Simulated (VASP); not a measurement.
# CoSn3 (Pm-3m) in VASP: notebook, part 2 of 2

VASP 6.6.1. The steps go on from the part before.

## Step 4: Single point, r2SCAN, collinear spin, ferromagnetic start

File POSCAR:

```
CoSn3
1.0
    4.4922809632      0.0000000000      0.0000000000
    0.0000000000      4.4922809632      0.0000000000
    0.0000000000      0.0000000000      4.4922809632
Sn Co
3 1
Direct
    0.0000000000      0.5000000000      0.5000000000
    0.5000000000      0.0000000000      0.5000000000
    0.5000000000      0.5000000000      0.0000000000
    0.0000000000      0.0000000000      0.0000000000
```

File INCAR.step1:

```
SYSTEM = CoSn3
ALGO = Normal
EDIFF = 1E-4
ENCUT = 520
GGA = PE
ISMEAR = 0
ISPIN = 2
LASPH = .True.
LCHARG = .False.
LMAXMIX = 4
LREAL = .False.
LWAVE = .True.
MAGMOM = 0 0 0 2
NBANDS = 38
NELM = 150
PREC = Accurate
SIGMA = 0.1
```

File INCAR.step2:

```
SYSTEM = CoSn3
ALGO = Normal
EDIFF = 1E-6
ENCUT = 520
ISIF = 2
ISMEAR = 0
ISPIN = 2
ISTART = 1
LASPH = .True.
LCHARG = .False.
LMAXMIX = 4
LMIXTAU = .True.
LORBIT = 11
LREAL = .False.
LWAVE = .False.
MAGMOM = 0 0 0 2
METAGGA = R2SCAN
NBANDS = 38
NELM = 150
PREC = Accurate
SIGMA = 0.1
```

File KPOINTS:

```
k-points
0
Gamma
  10 10 10
  0 0 0
```

Potentials or basis: VASP PAW PBE potentials, release 64 (Sn_d, Co).

Command:

```bash
> cat potpaw_PBE.64/Sn_d/POTCAR potpaw_PBE.64/Co/POTCAR > POTCAR
> cp INCAR.step1 INCAR
> mpirun -np 1 vasp_std > vasp.out
> cp INCAR.step2 INCAR
> mpirun -np 1 vasp_std > vasp.out
```

OUTCAR:

```text
SYSTEM = CoSn3
   EDIFF = 1E-6
   ENCUT = 520
   ISIF = 2
   ISMEAR = 0
   ISPIN = 2
   ISTART = 1
   LASPH = .True.
   LORBIT = 11
   LREAL = .False.
   METAGGA = R2SCAN
   NELM = 150
   PREC = Accurate

 ion  position               nearest neighbor table
   1  0.000  0.500  0.500-   2 3.18   3 3.18   4 3.18   3 3.18   4 3.18   2 3.18   4 3.18   4 3.18
                             2 3.18   3 3.18   3 3.18   2 3.18
   2  0.500  0.000  0.500-   1 3.18   3 3.18   4 3.18   3 3.18   4 3.18   1 3.18   3 3.18   3 3.18
                             1 3.18   4 3.18   4 3.18   1 3.18
   3  0.500  0.500  0.000-   1 3.18   2 3.18   4 3.18   1 3.18   2 3.18   2 3.18   4 3.18   2 3.18
                             1 3.18   4 3.18   1 3.18   4 3.18
   4  0.000  0.000  0.000-   1 3.18   2 3.18   3 3.18   1 3.18   2 3.18   1 3.18   3 3.18   1 3.18
                             2 3.18   3 3.18   2 3.18   3 3.18

  LATTYP: Found a simple cubic cell.
 ALAT       =     4.4922809632

  Lattice vectors:

 A1 = (   4.4922809632,   0.0000000000,   0.0000000000)
 A2 = (   0.0000000000,   4.4922809632,   0.0000000000)
 A3 = (   0.0000000000,   0.0000000000,   4.4922809632)

Analysis of symmetry for initial positions (statically):
=====================================================================
 Subroutine PRICEL returns:
 Original cell was already a primitive cell.

 Routine SETGRP: Setting up the symmetry group for a
 simple cubic supercell.

 Subroutine GETGRP returns: Found 48 space group operations
 (whereof 48 operations were pure point group operations)
 out of a pool of 48 trial point group operations.

The static configuration has the point symmetry O_h .

Analysis of symmetry for dynamics (positions and initial velocities):
=====================================================================
 Subroutine PRICEL returns:
 Original cell was already a primitive cell.

 Routine SETGRP: Setting up the symmetry group for a
 simple cubic supercell.

 Subroutine GETGRP returns: Found 48 space group operations
 (whereof 48 operations were pure point group operations)
[... 172 lines left out ...]
 cond. band min:       8.8384650356   @ k =   0.2000   0.2000   0.0000
 fundamental gap:      0.0036555317
 Fermi energy:         8.8382071082

 spin component 1

 k-point     1 :       0.0000    0.0000    0.0000
  band No.  band energies     occupation
      1     -13.7267      1.00000
      2     -13.7267      1.00000
      3     -13.7267      1.00000
      4     -13.7101      1.00000
      5     -13.5531      1.00000
      6     -13.5531      1.00000
[... 949 lines left out ...]
     36      17.9020      0.00000
     37      18.8976      0.00000

 [... further k-points ...]

 spin component 2

 k-point     1 :       0.0000    0.0000    0.0000
  band No.  band energies     occupation
      1     -13.7206      1.00000
      2     -13.7206      1.00000
      3     -13.7206      1.00000
      4     -13.6988      1.00000
      5     -13.5517      1.00000
      6     -13.5517      1.00000
[... 949 lines left out ...]
     36      18.1367      0.00000
     37      19.0204      0.00000

 [... further k-points ...]

 [bands above 37 left out]

------------------------ aborting loop because EDIFF is reached ----------------------------------------

  FORCE on cell =-STRESS in cart. coord.  units (eV):
  Direction    XX          YY          ZZ          XY          YZ          ZX
  --------------------------------------------------------------------------------------
  -------------------------------------------------------------------------------------
  Total       -0.0052271     -0.0052271     -0.0052271      0.0000000      0.0000000     -0.0000000
  in kB       -0.0923788     -0.0923788     -0.0923788      0.0000000      0.0000000     -0.0000000
  external PRESSURE =      -0.0923788 kB  Pullay stress =       0.0000000 kB

 VOLUME and BASIS-vectors are now :
 -----------------------------------------------------------------------------
  energy-cutoff  :      520.00
  volume of cell :       90.66
      direct lattice vectors                 reciprocal lattice vectors
     4.492280963  0.000000000  0.000000000     0.222604064  0.000000000  0.000000000
     0.000000000  4.492280963  0.000000000     0.000000000  0.222604064  0.000000000
     0.000000000  0.000000000  4.492280963     0.000000000  0.000000000  0.222604064

 POSITION                                       TOTAL-FORCE (eV/Angst)
 -----------------------------------------------------------------------------------
      0.00000      2.24614      2.24614         0.000000      0.000000      0.000000
      2.24614      0.00000      2.24614         0.000000      0.000000      0.000000
      2.24614      2.24614      0.00000         0.000000      0.000000      0.000000
      0.00000      0.00000      0.00000         0.000000      0.000000      0.000000
 -----------------------------------------------------------------------------------
    total drift:                                0.000000      0.000000      0.000000

  FREE ENERGIE OF THE ION-ELECTRON SYSTEM (eV)
  ---------------------------------------------------
  free  energy   TOTEN  =       -85.1723048397 eV

  energy  without entropy=      -85.1474447551  energy(sigma->0) =      -85.15987480

 total charge

# of ion       s       p       d       tot
------------------------------------------
    1        1.230   1.021   9.996  12.248
    2        1.230   1.021   9.996  12.248
    3        1.230   1.021   9.996  12.248
    4        0.343   0.196   7.223   7.762
--------------------------------------------------
tot          4.034   3.260  37.211  44.505

 magnetization (x)

# of ion       s       p       d       tot
------------------------------------------
    1        0.016  -0.020  -0.003  -0.007
    2        0.016  -0.020  -0.003  -0.007
    3        0.016  -0.020  -0.003  -0.007
    4        0.032   0.015   1.952   2.000
--------------------------------------------------
tot          0.081  -0.046   1.943   1.978
```

OUTCAR.step1:

```text
SYSTEM = CoSn3
   EDIFF = 1E-4
   ENCUT = 520
   GGA = PE
   ISMEAR = 0
[... 2176 lines left out ...]
      0.00000      2.24614      2.24614         0.000000      0.000000      0.000000
      2.24614      0.00000      2.24614         0.000000      0.000000      0.000000
      2.24614      2.24614      0.00000         0.000000      0.000000      0.000000
      0.00000      0.00000      0.00000         0.000000      0.000000      0.000000
 -----------------------------------------------------------------------------------
    total drift:                                0.000000      0.000000      0.000000

  FREE ENERGIE OF THE ION-ELECTRON SYSTEM (eV)
  ---------------------------------------------------
  free  energy   TOTEN  =       -16.8297349885 eV

  energy  without entropy=      -16.8084015166  energy(sigma->0) =      -16.81906825
```

OSZICAR.step1:

```text
N       E                     dE             d eps       ncg     rms          rms(c)
DAV:   1     0.501079322945E+03    0.50108E+03   -0.23418E+04  8964   0.208E+03
DAV:   2     0.558538677196E+02   -0.44523E+03   -0.42871E+03  8512   0.537E+02
DAV:   3    -0.144089890331E+02   -0.70263E+02   -0.68287E+02  9318   0.177E+02
DAV:   4    -0.178175590799E+02   -0.34086E+01   -0.33895E+01  9846   0.422E+01
DAV:   5    -0.179392513083E+02   -0.12169E+00   -0.12167E+00 12094   0.741E+00    0.147E+01
DAV:   6    -0.340477450764E+02   -0.16108E+02   -0.56447E+01  9886   0.626E+01    0.420E+01
DAV:   7    -0.185428224273E+02    0.15505E+02   -0.16746E+01  9312   0.417E+01    0.162E+01
DAV:   8    -0.167863650610E+02    0.17565E+01   -0.31691E+00 10432   0.149E+01    0.230E+00
DAV:   9    -0.168281409948E+02   -0.41776E-01   -0.42563E-01  9794   0.346E+00    0.980E-01
DAV:  10    -0.168303983027E+02   -0.22573E-02   -0.23160E-02 10070   0.875E-01    0.620E-01
DAV:  11    -0.168297084040E+02    0.68990E-03   -0.30980E-03 10628   0.504E-01    0.360E-01
DAV:  12    -0.168296706384E+02    0.37766E-04   -0.21858E-03  8546   0.456E-01    0.113E-01
DAV:  13    -0.168297349885E+02   -0.64350E-04   -0.32555E-04  6976   0.981E-02
   1 F= -.16829735E+02 E0= -.16819068E+02  d E =-.213335E-01  mag=     1.4578
```

Run time: 28 min. Hardware: 1 thread of Oxide Virtual Turin-like, shared host; peak memory 0.41 GiB.

Results:

| Item | Value |
| --- | --- |
| Free energy | -85.1723 eV |
| Pressure | 0.0 GPa |
| Net moment | 1.91 μB per cell |
| Site moments | Sn -0.01; Co +2.00 μB |
| Valence electrons inside the program's atomic spheres | Sn 12.25; Co 7.76 |

Levels at points of the mesh, in eV from the Fermi level:
Spin up:
| k point | band 24 | band 25 | band 26 | band 27 | band 28 | band 29 |
| --- | --- | --- | --- | --- | --- | --- |
| (0.00, 0.00, 0.00) | -3.38 | -2.01 | -2.01 | -0.22 | 2.99 | 2.99 |
| (0.50, 0.00, 0.00) | -1.41 | -1.41 | -0.60 | -0.60 | -0.27 | 0.66 |
| (0.50, 0.50, 0.00) | -2.48 | -0.17 | -0.04 | 1.03 | 1.03 | 1.05 |
| (0.50, 0.50, 0.50) | -2.96 | -2.96 | -2.50 | -2.50 | -1.66 | 7.39 |
Spin down:
```tsv
k point	band 23	band 24	band 25	band 26	band 27	band 28
(0.00, 0.00, 0.00)	-0.94	-0.08	-0.08	-0.08	0.13	2.91
(0.50, 0.00, 0.00)	-0.69	-0.69	-0.06	0.07	0.71	0.72
(0.50, 0.50, 0.00)	-1.30	-0.56	0.02	0.71	1.05	1.05
(0.50, 0.50, 0.50)	-1.36	-1.31	-1.31	0.46	0.46	0.46
```

Caveat: the PAW data sets were made with another functional, which shifts forces and pressure a little; spin-orbit coupling is left out, which moves the levels of the heavy elements.
